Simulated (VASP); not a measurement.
# CmSiO4 (I4_1/amd) in VASP: single point with PBE

Aim: the single point of CmSiO4 with PBE.

All numbers are computed with VASP 6.6.1; they aren't measurements. Logs are shortened: lines on timing, memory, paths and dates and some standing lists are left out, and cuts for length are marked.

### 1 The cell of the first run

The structure is tetragonal, space group I4_1/amd (No. 141). The conventional cell has a = 7.136 Å, b = 7.136 Å, c = 6.462 Å, α = 90.00°, β = 90.00°, γ = 90.00°. Within 2.3 Å of Si (site symmetry -4m2) lie 4 O at 1.75 Å. Within 3.0 Å of Cm (site symmetry -4m2) lie 8 O at 2.30 to 2.45 Å. O (site symmetry m) has 1 Si at 1.75 Å and 2 Cm at 2.30 to 2.45 Å within 2.5 Å.

### 2 Single point, PBE, collinear spin

INCAR

```
PREC     = Accurate       # precision mode
ENCUT    = 520            # plane-wave cutoff, eV
EDIFF    = 1E-6           # SCF threshold, eV
ISMEAR   = 0              # smearing method
SIGMA    = 0.05           # smearing width, eV
LREAL    = F              # projectors in reciprocal space
LASPH    = T              # aspherical terms in the spheres
NELM     = 150            # most SCF steps
ALGO     = Normal         # electronic algorithm
ISIF     = 2              # what is computed and relaxed
LWAVE    = F              # write WAVECAR
LCHARG   = T              # write CHGCAR
ISPIN    = 2              # spin polarisation
MAGMOM   = 0 0 6 6 0 0 0 0 0 0 0 0 # initial moments
LORBIT   = 11             # projections on sites
LMAXMIX  = 6              # l up to which the mixer works
GGA      = PE             # functional
LELF     = T              # ELF
LVHAR    = T            
NBANDS   = 62             # bands
```

KPOINTS

```
regular mesh
0
Gamma
  4 4 4
```

POSCAR

```
CmSiO4
1.0
   -3.5682490355      3.5682490355      3.2307776767
    3.5682490355     -3.5682490355      3.2307776767
    3.5682490355      3.5682490355     -3.2307776767
Si Cm O
2 2 8
Direct
    0.5000000000      0.5000000000      0.0000000000
    0.2500000000      0.7500000000      0.5000000000
    0.7500000000      0.2500000000      0.5000000000
    0.0000000000      0.0000000000      0.0000000000
    0.1361000000      0.3201000000      0.8160000000
    0.6139000000      0.9299000000      0.6840000000
    0.2459000000      0.9299000000      0.3160000000
    0.5041000000      0.3201000000      0.1840000000
    0.6799000000      0.8639000000      0.1840000000
    0.0701000000      0.7541000000      0.6840000000
    0.0701000000      0.3861000000      0.3160000000
    0.6799000000      0.4959000000      0.8160000000
```

Potentials or basis: VASP PAW PBE potentials, release 64 (Si, Cm, O).

On the command line:

```
$ cat potpaw_PBE.64/Si/POTCAR potpaw_PBE.64/Cm/POTCAR potpaw_PBE.64/O/POTCAR > POTCAR
$ mpirun -np 1 vasp_std > vasp.out
```

OUTCAR:

```text
PREC = Accurate
   ENCUT = 520
   EDIFF = 1E-6
   ISMEAR = 0
   LREAL = F
   LASPH = T
   NELM = 150
   ISIF = 2
   ISPIN = 2
   LORBIT = 11
   GGA = PE

 ion  position               nearest neighbor table
   1  0.500  0.500  0.000-   5 1.75   9 1.75   8 1.75  12 1.75   4 3.23   4 3.23
   2  0.250  0.750  0.500-   6 1.75  11 1.75  10 1.75   7 1.75   3 3.23   3 3.23
   3  0.750  0.250  0.500-   8 2.30  12 2.30   9 2.30   5 2.30  11 2.45   6 2.45  10 2.45   7 2.45
                             2 3.23   2 3.23
   4  0.000  0.000  0.000-   7 2.30  10 2.30   6 2.30  11 2.30   5 2.45   9 2.45   8 2.45  12 2.45
                             1 3.23   1 3.23
   5  0.136  0.320  0.816-   1 1.75   3 2.30   4 2.45
   6  0.614  0.930  0.684-   2 1.75   4 2.30   3 2.45
   7  0.246  0.930  0.316-   2 1.75   4 2.30   3 2.45
   8  0.504  0.320  0.184-   1 1.75   3 2.30   4 2.45
   9  0.680  0.864  0.184-   1 1.75   3 2.30   4 2.45
  10  0.070  0.754  0.684-   2 1.75   4 2.30   3 2.45
  11  0.070  0.386  0.316-   2 1.75   4 2.30   3 2.45
  12  0.680  0.496  0.816-   1 1.75   3 2.30   4 2.45

  LATTYP: Found a body centered tetragonal cell.
 ALAT       =     7.1364980710
 C/A-ratio  =     0.9054238212

  Lattice vectors:

 A1 = (  -3.5682490355,   3.5682490355,   3.2307776767)
 A2 = (   3.5682490355,  -3.5682490355,   3.2307776767)
 A3 = (   3.5682490355,   3.5682490355,  -3.2307776767)

Analysis of symmetry for initial positions (statically):
=====================================================================
 Subroutine PRICEL returns:
 Original cell was already a primitive cell.

 Routine SETGRP: Setting up the symmetry group for a
 body centered tetragonal supercell.

 Subroutine GETGRP returns: Found 16 space group operations
 (whereof  8 operations were pure point group operations)
 out of a pool of 16 trial point group operations.

The static configuration has the point symmetry D_2d.
 The point group associated with its full space group is D_4h.

Analysis of symmetry for dynamics (positions and initial velocities):
=====================================================================
 Subroutine PRICEL returns:
 Original cell was already a primitive cell.

 Routine SETGRP: Setting up the symmetry group for a
 body centered tetragonal supercell.

 Subroutine GETGRP returns: Found 16 space group operations
 (whereof  8 operations were pure point group operations)
 out of a pool of 16 trial point group operations.

The dynamic configuration has the point symmetry D_2d.
 The point group associated with its full space group is D_4h.

Analysis of structural, dynamic, and magnetic symmetry:
=====================================================================
 Subroutine PRICEL returns:
 Original cell was already a primitive cell.

 Routine SETGRP: Setting up the symmetry group for a
 body centered tetragonal supercell.

 Subroutine GETGRP returns: Found 16 space group operations
 (whereof  8 operations were pure point group operations)
 out of a pool of 16 trial point group operations.

The overall configuration has the point symmetry D_2d.
 The point group associated with its full space group is D_4h.

 Subroutine INISYM returns: Found 16 space group operations
 (whereof  8 operations are pure point group operations),
 and found     1 'primitive' translations

----------------------------------------------------------------------------------------

                                     Primitive cell

  volume of cell :     164.5422

  direct lattice vectors                    reciprocal lattice vectors
    -3.568249036  3.568249036  3.230777677     0.000000000  0.140124749  0.154761500
     3.568249036 -3.568249036  3.230777677     0.140124749  0.000000000  0.154761500
     3.568249036  3.568249036 -3.230777677     0.140124749  0.140124749  0.000000000

  length of vectors
     5.991888413  5.991888413  5.991888413     0.208772764  0.208772764  0.198166320

  position of ions in fractional coordinates (direct lattice)
     0.500000000  0.500000000  0.000000000
[... 82 lines left out ...]
   LSORBIT =      F    spin-orbit coupling
   LASPH  =      T    aspherical Exc in radial PAW
   ENCUT  =  520.0 eV  38.22 Ry    6.18 a.u.  11.14 11.14 11.14*2*pi/ulx,y,z
   NELM   =    150;   NELMIN=  2; NELMDL= -5     # of ELM steps
   EDIFF  = 0.1E-05   stopping-criterion for ELM
   LREAL  =      F    real-space projection
   EDIFFG = 0.1E-04   stopping-criterion for IOM
   NSW    =      0    number of steps for IOM
   IBRION =     -1    ionic relax: 0-MD 1-quasi-New 2-CG
   NFREE  =      0    steps in history (QN), initial steepest desc. (CG)
   ISIF   =      2    stress and relaxation
   ISYM   =      2    0-nonsym 1-usesym 2-fastsym
   POTIM  = 0.5000    time-step for ionic-motion
   TEBEG  =    0.0;   TEEND  =   0.0 temperature during run
   PSTRESS=    0.0 pullay stress
   NELECT =      92.0000    total number of electrons
   NUPDOWN=      -1.0000    fix difference up-down
   EMIN   =  10.00;   EMAX   =-10.00  energy-range for DOS
[... 5 lines left out ...]
     AMIX     =   0.40;   BMIX     =  1.00
     AMIX_MAG =   1.60;   BMIX_MAG =  1.00
  volume/ion in A,a.u.               =      13.71        92.53
  Fermi-wavevector in a.u.,A,eV,Ry     =   1.348688  2.548652 24.748462  1.818961
  Thomas-Fermi vector in A             =   2.476337
   LORBIT       =     11    0 simple, 1 ext, 2 COOP (PROOUT), +10 PAW based schemes
   GGA     = PE    functional components
   LHFCALC =     F    Hartree Fock is set to
   AEXX    =    0.0000 exact exchange contribution
   IVDW    =     0    specifies the selected vdW correction
   LEPSILON=     F    determine dielectric tensor
   LRPA    =     F    only Hartree local field effects (RPA)
 spin polarized calculation
 Gauss-broadening in eV      SIGMA  =   0.05
  energy-cutoff  :      520.00
  volume of cell :      164.54
 maximum number of plane-waves:      4444
 NGX is ok and might be reduce to    48
   NGX = 23   NGY = 23   NGZ = 23

 number of electron      92.0000009 magnetization      11.9999989

 Free energy of the ion-electron system (eV)
  ---------------------------------------------------
  ext. energy  EPLUGINS =         0.00000000
  ---------------------------------------------------
  free energy    TOTEN  =      -117.87175656 eV

  energy without entropy =     -117.86209268  energy(sigma->0) =     -117.86692462

 E-fermi :   3.9058     XC(G=0): -10.3000

 val. band max:        3.8883286423   @ k =  -0.2500   0.2500   0.0000
 cond. band min:       3.9102258514   @ k =  -0.2500   0.2500   0.0000
 fundamental gap:      0.0218972091
 Fermi energy:         3.9058012491

 spin component 1

 k-point     1 :       0.0000    0.0000    0.0000
  band No.  band energies     occupation
      1     -46.2792      1.00000
      2     -46.2673      1.00000
      3     -16.7108      1.00000
      4     -16.7108      1.00000
      5     -16.4995      1.00000
      6     -16.2357      1.00000
[... 782 lines left out ...]
     57      10.7829      0.00000
     58      10.7829      0.00000
 Fermi energy:         3.9058012491

 spin component 2

 k-point     1 :       0.0000    0.0000    0.0000
  band No.  band energies     occupation
      1     -42.8050      1.00000
      2     -42.7885      1.00000
      3     -15.1054      1.00000
      4     -15.1054      1.00000
      5     -14.9346      1.00000
      6     -14.3745      1.00000
[... 782 lines left out ...]
     57      11.2488      0.00000
     58      11.2488      0.00000
 [bands above 58 left out]

------------------------ aborting loop because EDIFF is reached ----------------------------------------

  FORCE on cell =-STRESS in cart. coord.  units (eV):
  Direction    XX          YY          ZZ          XY          YZ          ZX
  --------------------------------------------------------------------------------------
  -------------------------------------------------------------------------------------
  Total      -10.5847982    -10.5847982    -16.8888762      0.0000000      0.0000000      0.0000000
  in kB     -103.0660863   -103.0660863   -164.4500294      0.0000000      0.0000000      0.0000000
  external PRESSURE =    -123.5274006 kB  Pullay stress =       0.0000000 kB

 VOLUME and BASIS-vectors are now :
 -----------------------------------------------------------------------------
  energy-cutoff  :      520.00
  volume of cell :      164.54
      direct lattice vectors                 reciprocal lattice vectors
    -3.568249036  3.568249036  3.230777677     0.000000000  0.140124749  0.154761500
     3.568249036 -3.568249036  3.230777677     0.140124749  0.000000000  0.154761500
     3.568249036  3.568249036 -3.230777677     0.140124749  0.140124749  0.000000000

 POSITION                                       TOTAL-FORCE (eV/Angst)
 -----------------------------------------------------------------------------------
      0.00000      0.00000      3.23078         0.000000     -0.000000     -0.000000
      3.56825     -0.00000      1.61539        -0.000000     -0.000000      0.000000
     -0.00000      3.56825      1.61539         0.000000     -0.000000      0.000000
      0.00000      0.00000      0.00000        -0.000000     -0.000000     -0.000000
      3.56825      2.25513     -1.16243         0.000000      2.070479      1.810140
      3.56825      1.31312      2.77782        -0.000000     -2.070479     -1.810140
      3.56825     -1.31312      2.77782         0.000000      2.070479     -1.810140
     -0.00000      1.31312      2.06834        -0.000000     -2.070479      1.810140
      1.31312     -0.00000      4.39321        -2.070479     -0.000000     -1.810140
      4.88136     -0.00000      0.45296        -2.070479     -0.000000      1.810140
      2.25513      0.00000      0.45296         2.070479      0.000000      1.810140
      2.25513      3.56825      1.16243         2.070479      0.000000     -1.810140
 -----------------------------------------------------------------------------------
    total drift:                                0.000000      0.000000      0.000000

  FREE ENERGIE OF THE ION-ELECTRON SYSTEM (eV)
  ---------------------------------------------------
  free  energy   TOTEN  =      -117.8717565608 eV

  energy  without entropy=     -117.8620926751  energy(sigma->0) =     -117.86692462

 total charge

# of ion       s       p       d       f       tot
--------------------------------------------------
    1        0.636   0.814   0.000   0.000   1.450
    2        0.636   0.814   0.000   0.000   1.450
    3        2.145   6.264   0.763   6.835  16.008
    4        2.145   6.264   0.763   6.835  16.008
    5        1.564   3.464   0.000   0.000   5.028
    6        1.564   3.464   0.000   0.000   5.028
    7        1.564   3.464   0.000   0.000   5.028
    8        1.564   3.464   0.000   0.000   5.028
    9        1.564   3.464   0.000   0.000   5.028
   10        1.564   3.464   0.000   0.000   5.028
   11        1.564   3.464   0.000   0.000   5.028
   12        1.564   3.464   0.000   0.000   5.028
--------------------------------------------------
tot         18.072  41.871   1.527  13.670  75.140

 magnetization (x)

# of ion       s       p       d       f       tot
--------------------------------------------------
    1        0.008   0.011   0.000   0.000   0.019
    2        0.008   0.011   0.000   0.000   0.019
    3        0.018  -0.094   0.086   6.191   6.202
    4        0.018  -0.094   0.086   6.191   6.202
    5       -0.000  -0.088   0.000   0.000  -0.089
    6       -0.000  -0.088   0.000   0.000  -0.089
    7       -0.000  -0.088   0.000   0.000  -0.089
    8       -0.000  -0.088   0.000   0.000  -0.089
    9       -0.000  -0.088   0.000   0.000  -0.089
   10       -0.000  -0.088   0.000   0.000  -0.089
   11       -0.000  -0.088   0.000   0.000  -0.089
   12       -0.000  -0.088   0.000   0.000  -0.089
--------------------------------------------------
tot          0.050  -0.874   0.173  12.382  11.731
```

Run time: 3.5 min. Hardware: 1 thread of Intel Xeon 6975P-C (Granite Rapids), shared host; peak memory 0.54 GiB.

What came out:

```yaml
Free_energy: -117.8718 eV
Pressure: -12.4 GPa
Largest_force: 2.750 eV/Å
Band_gap_on_the_k_mesh: zero (filled and empty bands overlap)
Net_moment: 12.00 μB per cell
Site_moments: Si +0.02; Cm +6.20; O -0.09 μB
Valence_electrons_inside_the_program's_atomic_spheres: Si 1.45; Cm 16.01; O 5.03
```

Forces in eV/Å, atoms in the order of the input:
```
Si   0.000  0.000  0.000
Si   0.000  0.000  0.000
Cm   0.000  0.000  0.000
Cm   0.000  0.000  0.000
O    0.000  2.070  1.810
O    0.000 -2.070 -1.810
O    0.000  2.070 -1.810
O    0.000 -2.070  1.810
O   -2.070  0.000 -1.810
O   -2.070  0.000  1.810
O    2.070  0.000  1.810
O    2.070  0.000 -1.810
```

Caveat: the magnetic or orbital state may not be the lowest; the stress differs along the axes, from -16 to -10 GPa; spin-orbit coupling is left out, which moves the levels of the heavy elements; forces of over 1 eV/Å act on the atoms, so gaps and moduli don't describe the material at rest.

The gap in the log of VASP goes by the Fermi energy; the results here count the filled bands.